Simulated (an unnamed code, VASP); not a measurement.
**ZnCl3: VASP beside the unnamed code**

```
CELL_PARAMETERS angstrom
4.54545 0.00000 0.00000
-2.27273 3.93648 0.00000
0.00000 0.00000 12.86923
ATOMIC_POSITIONS crystal
Zn 0.33333 0.66667 0.25000
Zn 0.66667 0.33333 0.75000
Cl 0.00000 0.00000 0.25000
Cl 0.00000 0.00000 0.75000
Cl 0.33333 0.66667 0.42050
Cl 0.66667 0.33333 0.92050
Cl 0.33333 0.66667 0.07950
Cl 0.66667 0.33333 0.57950
```

Change from the starting cell: species swapped into the LaF3 type (P6_3/mmc, No. 194).

Alike in both runs: functional PBE; k mesh 12 × 12 × 4; occupations gaussian, width 0.1 eV; no spin polarisation.

The unnamed code relaxed the structure, and its values are those at the end. VASP's run is a single point on that final structure, the one shown.

|  | VASP | unnamed code |
| --- | --- | --- |
| version | VASP 6.6.1 | unnamed code |
| potentials or method | VASP PAW PBE potentials, release 64 (Zn, Cl) | scalar-relativistic, plane waves, PAW |
| plane-wave cutoff (eV) | 520 | 420 |
| valence electrons in the cell | 66 | 66 |

```csv
,VASP,unnamed code,unnamed code less VASP
gap on the k mesh at the Fermi level (eV),none,none,-
pressure (GPa),0.0,0.0,0.00
rms of the force components (eV/Å),0.010,0.000,-0.0099
```

A gap of «none» marks a metal or a gap that the smearing closes.

Time and hardware:

|  | VASP | unnamed code |
| --- | --- | --- |
| wall time | not given | 181 s |
| run on | 1 core | 1 thread |
| processor | Intel Xeon 8259CL | Arm Neoverse V2 |
| launch command | `mpirun -np 1 vasp_std > vasp.out` | `dft run input.yaml --threads 1 --pin off --max-ram 2560MiB --backend cpu --events-out ev --progress --plain --runs-dir out` |

Each run was timed once on a shared host, so it is rough. The unnamed code's time covers its whole relaxation, of 6 steps. The unnamed code was a development build. These times show the scale of the cost.
